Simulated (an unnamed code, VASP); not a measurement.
**As in VASP and in the unnamed code**

```
As
1.0
     3.59533    0.00000    0.00000
    -1.79767    3.11365    0.00000
     0.00000    0.00000   22.48000
As
2
Cartesian
  1.7977 1.0379 13.8047
  0.0000 0.0000 15.1957
```

Alike in both runs: task single point; functional PBE; dispersion D4; k mesh 12 × 12 × 1; occupations gaussian, width 0.04 eV; no spin polarisation.

|  | VASP | unnamed code |
| --- | --- | --- |
| version | VASP 6.6.1 | unnamed code |
| potentials or method | VASP PAW PBE potentials, release 64 (As) | scalar-relativistic, plane waves, PAW |
| plane-wave cutoff (eV) | 400 | 420 |
| valence electrons in the cell | 10 | 30 |

The unnamed code gave:

```
gap on the k mesh at the Fermi level (eV) : 1.62
least direct gap on the mesh (eV)         : 1.99
rms of the force components (eV/Å)        : 0.002
```

Task: Estimate VASP's values.

Result: gap on the k mesh at the Fermi level (eV): 1.62; least direct gap on the mesh (eV): 1.97; rms of the force components (eV/Å): 0.043.

Atom by atom the forces differ by 0.045 eV/Å (rms over components). VASP's potentials hold 10 valence electrons a cell and the unnamed code's 30, so a difference there can come from the potentials and not from the codes.

Run times:

|  | VASP | unnamed code |
| --- | --- | --- |
| wall time | not given | 6.2 s |
| run on | 1 core | 2 threads |
| processor | Intel Xeon 8259CL | Intel Xeon Platinum 8259CL (Skylake/Cascade Lake) |
| launch command | `mpirun -np 1 vasp_std > vasp.out` | `dft run input.yaml --threads 2 --pin off --max-ram 5120MiB --backend cpu --events-out ev --progress --plain --runs-dir out` |

Each time is that of a single run on a shared host, so it is rough. A run may also have computed things that aren't shown. The unnamed code was a development build. These times show the scale of the cost.
